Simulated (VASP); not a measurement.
# MnCoSnH (P4/nmm) in VASP: a series of runs

The runs below take MnCoSnH through single point, with PBE.

Program: VASP 6.6.1. These are calculated values, not measurements. Logs are shortened: lines on timing, memory, paths and dates and some standing lists are left out, and cuts for length are marked.

### Step 1. The cell of the first run

It takes space group P4/nmm (No. 129, tetragonal). Conventional cell: a = 3.781 Å, b = 3.781 Å, c = 7.240 Å, α = 90.00°, β = 90.00°, γ = 90.00°. Within 3.1 Å of Mn (site symmetry 4mm) lie 4 H at 2.26 Å and 4 Sn at 2.93 Å and 4 Co at 3.04 Å. Within 3.1 Å of H (site symmetry -4m2) lie 4 Mn at 2.26 Å and 4 H at 2.67 Å and 4 Sn at 3.08 Å. Sn (site symmetry 4mm) has 4 Co at 2.23 Å and 4 Mn at 2.93 Å and 4 H at 3.08 Å within 3.1 Å. Co (site symmetry -4m2) has 4 Sn at 2.23 Å and 4 Co at 2.67 Å and 4 Mn at 3.04 Å within 3.1 Å.

### Step 2. Single point, PBE

File INCAR:

```
ALGO = Normal
EDIFF = 1E-6
ENCUT = 520
GGA = PE
ISIF = 2
ISMEAR = -1
LASPH = True
LCHARG = False
LREAL = False
LWAVE = False
NBANDS = 47
NELM = 80
PREC = Accurate
SIGMA = 0.0171
```

File KPOINTS:

```
k-points
0
Gamma
  5 5 3
```

File POSCAR:

```
MnCoSnH
1.0
    3.7812250000      0.0000000000      0.0000000000
    0.0000000000      3.7812250000      0.0000000000
    0.0000000000      0.0000000000      7.2395490000
Mn H Sn Co
2 2 2 2
Direct
    0.2500000000      0.2500000000      0.6709000000
    0.7500000000      0.7500000000      0.3291000000
    0.2500000000      0.7500000000      0.5000000000
    0.7500000000      0.2500000000      0.5000000000
    0.2500000000      0.2500000000      0.1643000000
    0.7500000000      0.7500000000      0.8357000000
    0.7500000000      0.2500000000      0.0000000000
    0.2500000000      0.7500000000      0.0000000000
```

Potentials or basis: VASP PAW PBE potentials, release 64 (Mn_pv, H, Sn_d, Co).

Started as:

```
> cat potpaw_PBE.64/Mn_pv/POTCAR potpaw_PBE.64/H/POTCAR potpaw_PBE.64/Sn_d/POTCAR potpaw_PBE.64/Co/POTCAR > POTCAR
> mpirun -np 1 vasp_std > vasp.out
```

OUTCAR:

```text
EDIFF = 1E-6
   ENCUT = 520
   GGA = PE
   ISIF = 2
   ISMEAR = -1
   LASPH = True
   LREAL = False
   NELM = 80
   PREC = Accurate

 ion  position               nearest neighbor table
   1  0.250  0.250  0.671-   6 2.93   6 2.93   6 2.93   6 2.93   8 3.04   8 3.04   7 3.04   7 3.04

   2  0.750  0.750  0.329-   5 2.93   5 2.93   5 2.93   5 2.93   7 3.04   8 3.04   8 3.04   7 3.04

   3  0.250  0.750  0.500-
   4  0.750  0.250  0.500-
   5  0.250  0.250  0.164-   7 2.23   8 2.23   8 2.23   7 2.23   2 2.93   2 2.93   2 2.93   2 2.93
                             6 3.58   6 3.58   6 3.58   6 3.58
   6  0.750  0.750  0.836-   7 2.23   8 2.23   7 2.23   8 2.23   1 2.93   1 2.93   1 2.93   1 2.93
                             5 3.58   5 3.58   5 3.58   5 3.58
   7  0.750  0.250  0.000-   5 2.23   6 2.23   6 2.23   5 2.23   8 2.67   8 2.67   8 2.67   8 2.67
                             1 3.04   2 3.04   2 3.04   1 3.04
   8  0.250  0.750  0.000-   5 2.23   6 2.23   5 2.23   6 2.23   7 2.67   7 2.67   7 2.67   7 2.67
                             2 3.04   1 3.04   2 3.04   1 3.04

  LATTYP: Found a simple tetragonal cell.
 ALAT       =     3.7812250000
 C/A-ratio  =     1.9146041296

  Lattice vectors:

 A1 = (   3.7812250000,   0.0000000000,   0.0000000000)
 A2 = (   0.0000000000,   3.7812250000,   0.0000000000)
 A3 = (   0.0000000000,   0.0000000000,   7.2395490000)

Analysis of symmetry for initial positions (statically):
=====================================================================
 Subroutine PRICEL returns:
 Original cell was already a primitive cell.

 Routine SETGRP: Setting up the symmetry group for a
 simple tetragonal supercell.

 Subroutine GETGRP returns: Found 16 space group operations
 (whereof  4 operations were pure point group operations)
 out of a pool of 16 trial point group operations.

The static configuration has the point symmetry C_2h.
 The point group associated with its full space group is D_4h.

Analysis of symmetry for dynamics (positions and initial velocities):
=====================================================================
 Subroutine PRICEL returns:
 Original cell was already a primitive cell.

 Routine SETGRP: Setting up the symmetry group for a
 simple tetragonal supercell.

 Subroutine GETGRP returns: Found 16 space group operations
 (whereof  4 operations were pure point group operations)
 out of a pool of 16 trial point group operations.

The dynamic configuration has the point symmetry C_2h.
 The point group associated with its full space group is D_4h.

 Subroutine INISYM returns: Found 16 space group operations
 (whereof  4 operations are pure point group operations),
 and found     1 'primitive' translations

----------------------------------------------------------------------------------------

                                     Primitive cell

  volume of cell :     103.5086

  direct lattice vectors                    reciprocal lattice vectors
     3.781225000  0.000000000  0.000000000     0.264464558  0.000000000  0.000000000
     0.000000000  3.781225000  0.000000000     0.000000000  0.264464558  0.000000000
     0.000000000  0.000000000  7.239549000     0.000000000  0.000000000  0.138130151

  length of vectors
     3.781225000  3.781225000  7.239549000     0.264464558  0.264464558  0.138130151

  position of ions in fractional coordinates (direct lattice)
     0.250000000  0.250000000  0.670900000
     0.750000000  0.750000000  0.329100000
     0.250000000  0.750000000  0.500000000
     0.750000000  0.250000000  0.500000000
     0.250000000  0.250000000  0.164300000
     0.750000000  0.750000000  0.835700000
     0.750000000  0.250000000  0.000000000
     0.250000000  0.750000000  0.000000000

  ion indices of the primitive-cell ions
   primitive index   ion index
                 1           1
                 2           2
                 3           3
                 4           4
                 5           5
                 6           6
                 7           7
                 8           8

----------------------------------------------------------------------------------------

 KPOINTS: k-points

Automatic generation of k-mesh.
 Grid dimensions read from file:
 generate k-points for:    5    5    3

 Generating k-lattice:

  Cartesian coordinates                     Fractional coordinates (reciprocal lattice)
     0.052892912  0.000000000  0.000000000     0.200000000  0.000000000  0.000000000
     0.000000000  0.052892912  0.000000000     0.000000000  0.200000000  0.000000000
     0.000000000  0.000000000  0.046043384     0.000000000  0.000000000  0.333333333

  Length of vectors
     0.052892912  0.052892912  0.046043384

  Shift w.r.t. Gamma in fractional coordinates (k-lattice)
     0.000000000  0.000000000  0.000000000

 Subroutine IBZKPT returns following result:
 ===========================================

 Found     12 irreducible k-points:

 Following reciprocal coordinates:
            Coordinates               Weight
  0.000000  0.000000  0.000000      1.000000
  0.200000  0.000000  0.000000      4.000000
  0.400000  0.000000  0.000000      4.000000
  0.200000  0.200000  0.000000      4.000000
  0.400000  0.200000  0.000000      8.000000
  0.400000  0.400000  0.000000      4.000000
  0.000000  0.000000  0.333333      2.000000
  0.200000  0.000000  0.333333      8.000000
  0.400000  0.000000  0.333333      8.000000
  0.200000  0.200000  0.333333      8.000000
  0.400000  0.200000  0.333333     16.000000
  0.400000  0.400000  0.333333      8.000000
   k-points           NKPTS =     12   k-points in BZ     NKDIM =     12   number of bands    NBANDS=     47
   number of dos      NEDOS =    301   number of ions     NIONS =      8
   total plane-waves  NPLWV =  42336
   dimension x,y,z NGX =    28 NGY =   28 NGZ =   54
   dimension x,y,z NGXF=    56 NGYF=   56 NGZF=  108
   ions per type =               2   2   2   2
   NGX,Y,Z   is equivalent  to a cutoff of  12.31, 12.31, 12.40 a.u.
   NGXF,Y,Z  is equivalent  to a cutoff of  24.62, 24.62, 24.80 a.u.
 SYSTEM =  unknown system
   PREC   = accura    normal or accurate (medium, high low for compatibility)
   ISTART =      0    job   : 0-new  1-cont  2-samecut
   ICHARG =      2    charge: 1-file 2-atom 10-const
   ISPIN  =      1    spin polarized calculation?
   LNONCOLLINEAR =      F non collinear calculations
   LSORBIT =      F    spin-orbit coupling
   LASPH  =      T    aspherical Exc in radial PAW
   ENCUT  =  520.0 eV  38.22 Ry    6.18 a.u.   7.03  7.03 13.46*2*pi/ulx,y,z
   NELM   =     80;   NELMIN=  2; NELMDL= -5     # of ELM steps
   EDIFF  = 0.1E-05   stopping-criterion for ELM
   LREAL  =      F    real-space projection
   EDIFFG = 0.1E-04   stopping-criterion for IOM
   NSW    =      0    number of steps for IOM
   IBRION =     -1    ionic relax: 0-MD 1-quasi-New 2-CG
   NFREE  =      0    steps in history (QN), initial steepest desc. (CG)
   ISIF   =      2    stress and relaxation
   ISYM   =      2    0-nonsym 1-usesym 2-fastsym
   POTIM  = 0.5000    time-step for ionic-motion
   TEBEG  =    0.0;   TEEND  =   0.0 temperature during run
   PSTRESS=    0.0 pullay stress
   NELECT =      74.0000    total number of electrons
   NUPDOWN=      -1.0000    fix difference up-down
   EMIN   =  10.00;   EMAX   =-10.00  energy-range for DOS
   EFERMI =   0.00;   METHOD = LEGACY
   ISMEAR =    -1;   SIGMA  =   0.02  broadening in eV -4-tet -1-fermi 0-gaus
   EFERMI_NEDOS =   21; number of points for ismear=-14 and -15
   IALGO  =     38    algorithm
   IMIX   =      4    mixing-type and parameters
     AMIX     =   0.40;   BMIX     =  1.00
     AMIX_MAG =   1.60;   BMIX_MAG =  1.00
  volume/ion in A,a.u.               =      12.94        87.31
  Fermi-wavevector in a.u.,A,eV,Ry     =   1.463839  2.766254 29.154886  2.142824
  Thomas-Fermi vector in A             =   2.579886
   LORBIT       =      0    0 simple, 1 ext, 2 COOP (PROOUT), +10 PAW based schemes
   GGA     = PE    functional components
   LHFCALC =     F    Hartree Fock is set to
   AEXX    =    0.0000 exact exchange contribution
   IVDW    =     0    specifies the selected vdW correction
   LEPSILON=     F    determine dielectric tensor
   LRPA    =     F    only Hartree local field effects (RPA)
 non-spin polarized calculation
  energy-cutoff  :      520.00
  volume of cell :      103.51
 maximum number of plane-waves:      2806
   NGX = 15   NGY = 15   NGZ = 27

 number of electron      74.0000014 magnetization

 Free energy of the ion-electron system (eV)
  ---------------------------------------------------
  ext. energy  EPLUGINS =         0.00000000
  ---------------------------------------------------
  free energy    TOTEN  =       -37.46325858 eV

  energy without entropy =      -37.43533310  energy(sigma->0) =      -37.44929584

 E-fermi :   8.4312     XC(G=0): -11.7386

 val. band max:        8.4307286743   @ k =   0.4000   0.2000   0.0000
 cond. band min:       8.4331304894   @ k =   0.4000   0.2000   0.3333
 fundamental gap:      0.0024018151
 Fermi energy:         8.4312338835

 k-point     1 :       0.0000    0.0000    0.0000
  band No.  band energies     occupation
      1     -39.2609      2.00000
      2     -39.2565      2.00000
      3     -39.2424      2.00000
      4     -39.2424      2.00000
      5     -39.2403      2.00000
      6     -39.2403      2.00000
[... 39 lines left out ...]
     46      13.5814      0.00000
     47      13.9558      0.00000

 k-point     2 :       0.2000    0.0000    0.0000
  band No.  band energies     occupation
      1     -39.2604      2.00000
      2     -39.2569      2.00000
      3     -39.2433      2.00000
      4     -39.2422      2.00000
      5     -39.2416      2.00000
      6     -39.2404      2.00000
[... 492 lines left out ...]
 k-point    12 :       0.4000    0.4000    0.3333
  band No.  band energies     occupation
      1     -39.2584      2.00000
      2     -39.2580      2.00000
      3     -39.2456      2.00000
      4     -39.2454      2.00000
      5     -39.2428      2.00000
      6     -39.2426      2.00000
[... 39 lines left out ...]
     46      11.1628      0.00000
     47      11.6301      0.00000

------------------------ aborting loop because EDIFF is reached ----------------------------------------

  FORCE on cell =-STRESS in cart. coord.  units (eV):
  Direction    XX          YY          ZZ          XY          YZ          ZX
  --------------------------------------------------------------------------------------
  -------------------------------------------------------------------------------------
  Total       10.8087610     10.8087610      5.3680006     -0.0000000      0.0000000      0.0000000
  in kB      167.3053942    167.3053942     83.0895843     -0.0000000      0.0000000      0.0000000
  external PRESSURE =     139.2334576 kB  Pullay stress =       0.0000000 kB

 VOLUME and BASIS-vectors are now :
 -----------------------------------------------------------------------------
  energy-cutoff  :      520.00
  volume of cell :      103.51
      direct lattice vectors                 reciprocal lattice vectors
     3.781225000  0.000000000  0.000000000     0.264464558  0.000000000  0.000000000
     0.000000000  3.781225000  0.000000000     0.000000000  0.264464558  0.000000000
     0.000000000  0.000000000  7.239549000     0.000000000  0.000000000  0.138130151

 POSITION                                       TOTAL-FORCE (eV/Angst)
 -----------------------------------------------------------------------------------
      0.94531      0.94531      4.85701         0.000000     -0.000000     -0.747573
      2.83592      2.83592      2.38254         0.000000     -0.000000      0.747573
      0.94531      2.83592      3.61977        -0.000000     -0.000000     -0.000000
      2.83592      0.94531      3.61977         0.000000     -0.000000     -0.000000
      0.94531      0.94531      1.18946         0.000000      0.000000      7.867591
      2.83592      2.83592      6.05009        -0.000000      0.000000     -7.867591
      2.83592      0.94531      0.00000         0.000000     -0.000000     -0.000000
      0.94531      2.83592      0.00000         0.000000     -0.000000     -0.000000
 -----------------------------------------------------------------------------------
    total drift:                                0.000000      0.000000     -0.000000

  FREE ENERGIE OF THE ION-ELECTRON SYSTEM (eV)
  ---------------------------------------------------
  free  energy   TOTEN  =       -37.4632585808 eV

  energy  without entropy=      -37.4353331016  energy(sigma->0) =      -37.44929584
```

It took 76 s on 1 thread of Intel Xeon Platinum 8375C at 2.90GHz (Ice Lake), shared host; peak memory 0.22 GiB.

What came out:

| Quantity | Value |
| --- | --- |
| Free energy | -37.4633 eV |
| Pressure | 13.9 GPa |
| Largest force | 7.868 eV/Å |
| Band gap on the k mesh | zero (bands 37 and 38 overlap by 0.21 eV) |

Forces in eV/Å, atoms in the order of the input:
```
Mn   0.000  0.000 -0.748
Mn   0.000  0.000  0.748
H    0.000  0.000  0.000
H    0.000  0.000  0.000
Sn   0.000  0.000  7.868
Sn   0.000  0.000 -7.868
Co   0.000  0.000  0.000
Co   0.000  0.000  0.000
```

Levels at points of the mesh, in eV from the Fermi level:
```csv
k point,band 34,band 35,band 36,band 37,band 38,band 39,band 40,band 41
"(0.00, 0.00, 0.00)",-0.39,-0.29,-0.14,0.08,0.08,0.13,0.58,0.58
```

Caveat: the cell stands under pressure; spin-orbit coupling is left out, which moves the levels of the heavy elements; the run has no spin polarisation; forces of over 1 eV/Å act on the atoms, so gaps and moduli don't describe the material at rest. Spin polarisation is off, so any magnetic state and its effect on volume and gap are missing.

(Continued in part 2 of 2.)
